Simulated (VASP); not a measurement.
Set up this calculation in VASP 6.6.1, as the native input.

| Item | Value |
| --- | --- |
| Task | single point |
| Functional | PBEsol |
| Potentials or basis | VASP PAW PBE potentials, release 64 (Zn, Se, Be, Te) |
| Cutoff | 520 eV |
| k mesh | 6 × 6 × 3 |
| Occupations | fermi-dirac, width 0.05 eV |
| Spin | no spin polarisation |
| Dipole correction | no |
| Further INCAR settings | ALGO = Normal; EDIFF = 1e-06; NBANDS = 31 |

The structure of BeZn2TeSe2 lies in POSCAR:

```
BeZn2TeSe2
1.0
    2.8166860000     -2.8166860000      0.0000000000
    0.0000000000      2.8166860000     -2.8166860000
    5.6513590899      5.6513590899      5.6513590899
Zn Se Be Te
2 2 1 1
Direct
    0.0000000000      0.0000000000      0.0110150000
    0.3333330000      0.6666670000      0.3414960000
    0.0000000000      0.0000000000      0.2574710000
    0.3333330000      0.6666670000      0.5912900000
    0.6666670000      0.3333330000      0.6538160000
    0.6666670000      0.3333330000      0.9008630000
```

These files were run (other wordings do the same):

INCAR

```
SYSTEM = BeZn2TeSe2
PREC     = Accurate       ! precision mode
ENCUT    = 520            ! plane-wave cutoff, eV
EDIFF    = 1E-6           ! SCF threshold, eV
ISMEAR   = -1             ! smearing method
SIGMA    = 0.05           ! smearing width, eV
LREAL    = .FALSE.        ! projectors in reciprocal space
LASPH    = .TRUE.         ! aspherical terms in the spheres
NELM     = 120            ! most SCF steps
ALGO     = Normal         ! electronic algorithm
ISIF     = 2              ! what is computed and relaxed
LWAVE    = .FALSE.        ! write WAVECAR
LCHARG   = .FALSE.        ! write CHGCAR
GGA      = PS             ! functional
NBANDS   = 31             ! bands
GGA_COMPAT= .FALSE.
```

KPOINTS

```
Automatic mesh
0
G
  6 6 3
  0 0 0
```

Potentials or basis: VASP PAW PBE potentials, release 64 (Zn, Se, Be, Te).

The run is started by

```sh
$ cat potpaw_PBE.64/Zn/POTCAR potpaw_PBE.64/Se/POTCAR potpaw_PBE.64/Be/POTCAR potpaw_PBE.64/Te/POTCAR > POTCAR
$ mpirun -np 1 vasp_std > vasp.out
```

It gave:

| Property | Result |
| --- | --- |
| Pressure | 0.1 GPa |
| Largest force | 0.016 eV/Å |
| Band gap on the k mesh | 0.96 eV |

Caveat: the PAW data sets were made with another functional, which shifts forces and pressure a little; spin-orbit coupling is left out, which moves the levels of the heavy elements.

Wall time 110 s on 1 thread of Intel Xeon 8481C, with other jobs on the host, peak memory 0.3 GiB.
